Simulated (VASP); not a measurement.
# Ti in VASP: notebook

Runs on Ti. Level: PBE+D3(BJ). Tasks: single point.

Everything below comes from runs of VASP 6.6.1. Logs are shortened: lines on timing, memory, paths and dates and some standing lists are left out, and cuts for length are marked.

### 1 The cell of the first run

The cell holds a slab with vacuum, 12 atoms: a = 5.900 Å, b = 5.900 Å, c = 15.685 Å, α = 90.00°, β = 90.00°, γ = 60.00°.

### 2 Single point, PBE+D3(BJ)

File INCAR:

```
PREC = Accurate
ENCUT = 400
EDIFF = 1E-6
ISMEAR = -1
SIGMA = 0.05
LREAL = F
LASPH = T
NELM = 120
ALGO = Normal
ISIF = 2
LWAVE = F
LCHARG = T
GGA = PE
IVDW = 12
LELF = T
LVHAR = T
NBANDS = 84
GGA_COMPAT = F
NELMDL = -8
```

File KPOINTS:

```
regular mesh
0
Gamma
  2 2 1
```

File POSCAR:

```
Ti
1.0
    5.9000000000      0.0000000000      0.0000000000
    2.9500000000      5.1095500000      0.0000000000
    0.0000000000      0.0000000000     15.6846000000
Ti
12
Direct
    0.0000000000      0.0000000000      0.0637568060
    0.5000000000      0.0000000000      0.0637568060
   -0.0000024464      0.5000048928      0.0637568060
    0.4999975536      0.5000048928      0.0637568060
   -0.1583575251      0.2968167451      0.2054435561
    0.3057375038      0.3306944839      0.2007956849
   -0.1782076678      0.7992288949      0.2092880915
    0.3023844836      0.8197395074      0.1922395216
   -0.0005003328      0.0026616825      0.3408311337
    0.5027436616     -0.0524703741      0.3525942644
   -0.0396459796      0.5390885694      0.3550999069
    0.5016967380      0.4708438121      0.3327786491
```

Potentials or basis: VASP PAW PBE potentials, release 64 (Ti_sv).

The run is started by

```sh
$ cat potpaw_PBE.64/Ti_sv/POTCAR > POTCAR
$ mpirun -np 1 vasp_std > vasp.out
```

OUTCAR:

```text
PREC = Accurate
   ENCUT = 400
   EDIFF = 1E-6
   ISMEAR = -1
   LREAL = F
   LASPH = T
   NELM = 120
   ISIF = 2
   GGA = PE
   IVDW = 12
   NELMDL = -8
 IVDW          = 12

 ion  position               nearest neighbor table
   1  0.000  0.000  0.064-   8 2.55   5 2.69
   2  0.500  0.000  0.064-   6 2.74   8 2.79   7 2.82
   3  1.000  0.500  0.064-   6 2.66   7 2.75   5 2.89
   4  0.500  0.500  0.064-   8 2.60   5 2.83   6 2.84
   5  0.842  0.297  0.205-   9 2.60  12 2.65   1 2.69   8 2.78   4 2.83   6 2.84   3 2.89   7 2.91

   6  0.306  0.331  0.201-   3 2.66  12 2.69   2 2.74   7 2.81   4 2.84   5 2.84   8 2.88
   7  0.822  0.799  0.209-  11 2.65   3 2.75  10 2.78   6 2.81   2 2.82   9 2.84   5 2.91   8 2.91

   8  0.302  0.820  0.192-   1 2.55   4 2.60   5 2.78   2 2.79   9 2.80  12 2.84   6 2.88   7 2.91

   9  0.999  0.003  0.341-   5 2.60   8 2.80  10 2.83   7 2.84  12 2.86  11 2.87
  10  0.503  0.948  0.353-  11 2.57   7 2.78   9 2.83  12 2.83
  11  0.960  0.539  0.355-  10 2.57   7 2.65   9 2.87
  12  0.502  0.471  0.333-   5 2.65   6 2.69  10 2.83   8 2.84   9 2.86

  LATTYP: Found a hexagonal cell.
 ALAT       =     5.9000001019
 C/A-ratio  =     2.6584067337

  Lattice vectors:

 A1 = (  -2.9500000000,  -5.1095500000,   0.0000000000)
 A2 = (   5.9000000000,   0.0000000000,   0.0000000000)
 A3 = (   0.0000000000,   0.0000000000,  15.6846000000)

Analysis of symmetry for initial positions (statically):
=====================================================================
 Subroutine PRICEL returns:
 Original cell was already a primitive cell.

 Routine SETGRP: Setting up the symmetry group for a
 hexagonal supercell.

 Subroutine GETGRP returns: Found  1 space group operations
 (whereof  1 operations were pure point group operations)
 out of a pool of 24 trial point group operations.

The static configuration has the point symmetry C_1 .

Analysis of symmetry for dynamics (positions and initial velocities):
=====================================================================
 Subroutine PRICEL returns:
 Original cell was already a primitive cell.

 Routine SETGRP: Setting up the symmetry group for a
 hexagonal supercell.

 Subroutine GETGRP returns: Found  1 space group operations
 (whereof  1 operations were pure point group operations)
 out of a pool of 24 trial point group operations.

The dynamic configuration has the point symmetry C_1 .

 Subroutine INISYM returns: Found  1 space group operations
 (whereof  1 operations are pure point group operations),
 and found     1 'primitive' translations

----------------------------------------------------------------------------------------

                                     Primitive cell

  volume of cell :     472.8334

  direct lattice vectors                    reciprocal lattice vectors
     5.900000000  0.000000000  0.000000000     0.169491525 -0.097855976  0.000000000
     2.950000000  5.109550000  0.000000000     0.000000000  0.195711951  0.000000000
     0.000000000  0.000000000 15.684600000     0.000000000  0.000000000  0.063756806

  length of vectors
     5.900000000  5.900000102 15.684600000     0.195711955  0.195711951  0.063756806

  position of ions in fractional coordinates (direct lattice)
     0.000000000  0.000000000  0.063756806
     0.500000000  0.000000000  0.063756806
     0.999997554  0.500004893  0.063756806
     0.499997554  0.500004893  0.063756806
     0.841642475  0.296816745  0.205443556
     0.305737504  0.330694484  0.200795685
     0.821792332  0.799228895  0.209288091
     0.302384484  0.819739507  0.192239522
     0.999499667  0.002661682  0.340831134
     0.502743662  0.947529626  0.352594264
     0.960354020  0.539088569  0.355099907
     0.501696738  0.470843812  0.332778649

  ion indices of the primitive-cell ions
   primitive index   ion index
                 1           1
                 2           2
                 3           3
                 4           4
                 5           5
                 6           6
                 7           7
                 8           8
                 9           9
                10          10
                11          11
                12          12

----------------------------------------------------------------------------------------

 KPOINTS: regular mesh

Automatic generation of k-mesh.
 Grid dimensions read from file:
 generate k-points for:    2    2    1

 Generating k-lattice:

  Cartesian coordinates                     Fractional coordinates (reciprocal lattice)
     0.084745763 -0.048927988  0.000000000     0.500000000  0.000000000  0.000000000
     0.000000000  0.097855976  0.000000000     0.000000000  0.500000000  0.000000000
     0.000000000  0.000000000  0.063756806     0.000000000  0.000000000  1.000000000

  Length of vectors
     0.097855977  0.097855976  0.063756806

  Shift w.r.t. Gamma in fractional coordinates (k-lattice)
     0.000000000  0.000000000  0.000000000

 Subroutine IBZKPT returns following result:
 ===========================================

 Found      4 irreducible k-points:

 Following reciprocal coordinates:
            Coordinates               Weight
  0.000000  0.000000  0.000000      1.000000
  0.500000 -0.000000  0.000000      1.000000
  0.500000  0.500000  0.000000      1.000000
  0.000000  0.500000  0.000000      1.000000
   k-points           NKPTS =      4   k-points in BZ     NKDIM =      4   number of bands    NBANDS=     84
   number of dos      NEDOS =    301   number of ions     NIONS =     12
   total plane-waves  NPLWV = 172800
   dimension x,y,z NGX =    40 NGY =   40 NGZ =  108
   dimension x,y,z NGXF=    80 NGYF=   80 NGZF=  216
   ions per type =              12
   NGX,Y,Z   is equivalent  to a cutoff of  11.27, 11.27, 11.45 a.u.
   NGXF,Y,Z  is equivalent  to a cutoff of  22.54, 22.54, 22.89 a.u.
 SYSTEM =  unknown system
   PREC   = accura    normal or accurate (medium, high low for compatibility)
   ISTART =      0    job   : 0-new  1-cont  2-samecut
   ICHARG =      2    charge: 1-file 2-atom 10-const
   ISPIN  =      1    spin polarized calculation?
   LNONCOLLINEAR =      F non collinear calculations
   LSORBIT =      F    spin-orbit coupling
   LASPH  =      T    aspherical Exc in radial PAW
   ENCUT  =  400.0 eV  29.40 Ry    5.42 a.u.   9.62  9.62 25.58*2*pi/ulx,y,z
   NELM   =    120;   NELMIN=  2; NELMDL= -8     # of ELM steps
   EDIFF  = 0.1E-05   stopping-criterion for ELM
   LREAL  =      F    real-space projection
   EDIFFG = 0.1E-04   stopping-criterion for IOM
   NSW    =      0    number of steps for IOM
   IBRION =     -1    ionic relax: 0-MD 1-quasi-New 2-CG
   NFREE  =      0    steps in history (QN), initial steepest desc. (CG)
   ISIF   =      2    stress and relaxation
   ISYM   =      2    0-nonsym 1-usesym 2-fastsym
   POTIM  = 0.5000    time-step for ionic-motion
   TEBEG  =    0.0;   TEEND  =   0.0 temperature during run
   PSTRESS=    0.0 pullay stress
   NELECT =     144.0000    total number of electrons
   NUPDOWN=      -1.0000    fix difference up-down
   EMIN   =  10.00;   EMAX   =-10.00  energy-range for DOS
   EFERMI =   0.00;   METHOD = LEGACY
   ISMEAR =    -1;   SIGMA  =   0.05  broadening in eV -4-tet -1-fermi 0-gaus
   EFERMI_NEDOS =   21; number of points for ismear=-14 and -15
   IALGO  =     38    algorithm
   IMIX   =      4    mixing-type and parameters
     AMIX     =   0.40;   BMIX     =  1.00
     AMIX_MAG =   1.60;   BMIX_MAG =  1.00
  volume/ion in A,a.u.               =      39.40       265.90
  Fermi-wavevector in a.u.,A,eV,Ry     =   1.101437  2.081414 16.506088  1.213163
  Thomas-Fermi vector in A             =   2.237864
   LORBIT       =      0    0 simple, 1 ext, 2 COOP (PROOUT), +10 PAW based schemes
   GGA     = PE    functional components
   LHFCALC =     F    Hartree Fock is set to
   AEXX    =    0.0000 exact exchange contribution
   IVDW    =    12    specifies the selected vdW correction
   LEPSILON=     F    determine dielectric tensor
   LRPA    =     F    only Hartree local field effects (RPA)
 non-spin polarized calculation
  energy-cutoff  :      400.00
  volume of cell :      472.83
 maximum number of plane-waves:      8583
 NGX is ok and might be reduce to    40

 number of electron     144.0000038 magnetization

 Free energy of the ion-electron system (eV)
  ---------------------------------------------------
  ext. energy  EPLUGINS =         0.00000000
  ---------------------------------------------------
  free energy    TOTEN  =       -85.86552040 eV

  energy without entropy =      -85.62300999  energy(sigma->0) =      -85.74426519

 E-fermi :   1.4057     XC(G=0):  -6.2678

 val. band max:        1.4014252490   @ k =   0.0000   0.0000   0.0000
 cond. band min:       1.4337604676   @ k =   0.0000   0.5000   0.0000
 fundamental gap:      0.0323352186
 Fermi energy:         1.4056787044

 k-point     1 :       0.0000    0.0000    0.0000
  band No.  band energies     occupation
      1     -55.4100      2.00000
      2     -55.3995      2.00000
      3     -55.3372      2.00000
      4     -55.3124      2.00000
      5     -55.2971      2.00000
      6     -55.2775      2.00000
[... 76 lines left out ...]
     83       2.4264      0.00000
     84       2.5928      0.00000

 k-point     2 :       0.5000   -0.0000    0.0000
  band No.  band energies     occupation
      1     -55.3931      2.00000
      2     -55.3879      2.00000
      3     -55.3365      2.00000
      4     -55.3254      2.00000
      5     -55.3067      2.00000
      6     -55.2805      2.00000
[... 76 lines left out ...]
     83       2.2186      0.00000
     84       2.2475      0.00000

 k-point     3 :       0.5000    0.5000    0.0000
  band No.  band energies     occupation
      1     -55.3945      2.00000
      2     -55.3876      2.00000
      3     -55.3399      2.00000
      4     -55.3236      2.00000
      5     -55.3040      2.00000
      6     -55.2819      2.00000
[... 76 lines left out ...]
     83       2.2665      0.00000
     84       2.2894      0.00000

 k-point     4 :       0.0000    0.5000    0.0000
  band No.  band energies     occupation
      1     -55.3950      2.00000
      2     -55.3848      2.00000
      3     -55.3506      2.00000
      4     -55.3125      2.00000
      5     -55.2973      2.00000
      6     -55.2821      2.00000
[... 76 lines left out ...]
     83       2.2206      0.00000
     84       2.2367      0.00000

------------------------ aborting loop because EDIFF is reached ----------------------------------------

 Edisp (eV)   -4.88511

 E8    (eV) :    -2.4154

  FORCE on cell =-STRESS in cart. coord.  units (eV):
  Direction    XX          YY          ZZ          XY          YZ          ZX
  --------------------------------------------------------------------------------------
  -------------------------------------------------------------------------------------
  Total     -11.15623    -6.49432    -1.32885    -3.13617     0.27558     1.17710
  in kB     -37.80246   -22.00574    -4.50275   -10.62679     0.93378     3.98857
  external pressure =      -21.44 kB  Pullay stress =        0.00 kB

 VOLUME and BASIS-vectors are now :
 -----------------------------------------------------------------------------
  energy-cutoff  :      400.00
  volume of cell :      472.83
      direct lattice vectors                 reciprocal lattice vectors
     5.900000000  0.000000000  0.000000000     0.169491525 -0.097855976  0.000000000
     2.950000000  5.109550000  0.000000000     0.000000000  0.195711951  0.000000000
     0.000000000  0.000000000 15.684600000     0.000000000  0.000000000  0.063756806

 POSITION                                       TOTAL-FORCE (eV/Angst)
 -----------------------------------------------------------------------------------
      0.00000      0.00000      1.00000        -0.589576      0.051960     -0.356964
      2.95000      0.00000      1.00000         0.053240      0.065769      0.203330
      7.37500      2.55480      1.00000        -0.116050     -0.031323      0.208561
      4.42500      2.55480      1.00000         0.144043     -0.439257     -0.181587
      5.84130      1.51660      3.22230        -0.210575      0.583491     -0.788335
      2.77940      1.68970      3.14940         0.090373     -0.919859      0.302631
      7.20630      4.08370      3.28260        -0.116126      0.899739     -0.729308
      4.20230      4.18850      3.01520         0.639947     -0.016033      1.183071
      5.90490      0.01360      5.34580        -0.010271     -0.325388      0.213106
      5.76140      4.84145      5.53030        -0.237770      0.476971     -0.489747
      7.25640      2.75450      5.56960         0.204881     -1.009092      0.053869
      4.34900      2.40580      5.21950         0.147883      0.663023      0.381371
 -----------------------------------------------------------------------------------
    total drift:                               -0.000024      0.000705     -0.000312

  FREE ENERGIE OF THE ION-ELECTRON SYSTEM (eV)
  ---------------------------------------------------
  free  energy   TOTEN  =       -90.7506317129 eV

  energy  without entropy=      -90.5081212977  energy(sigma->0) =      -90.62937651
```

Wall time 7.3 min (1 thread of Intel Xeon (Emerald Rapids), shared host); peak memory 0.46 GiB.

What came out:

* Free energy: -90.7506 eV
* Largest force: 1.345 eV/Å
* Band gap on the k mesh: zero (bands 72 and 73 overlap by 0.62 eV)
* Dispersion energy per atom: -0.407 eV

Forces on the atoms (eV/Å):
```
Ti  -0.590  0.052 -0.357
Ti   0.053  0.066  0.203
Ti  -0.116 -0.031  0.209
Ti   0.144 -0.439 -0.182
Ti  -0.211  0.583 -0.788
Ti   0.090 -0.920  0.303
Ti  -0.116  0.900 -0.729
Ti   0.640 -0.016  1.183
Ti  -0.010 -0.325  0.213
Ti  -0.238  0.477 -0.490
Ti   0.205 -1.009  0.054
Ti   0.148  0.663  0.381
```

Caveat: the k points lie up to 0.61 Å⁻¹ apart, too coarse for converged energies and pressures of a metal; the atoms stand as in a frame of molecular dynamics; there is no dipole correction, which matters where the two faces differ.

(Continued in part 2 of 2.)

The gap in the log of VASP goes by the Fermi energy; the results here count the filled bands.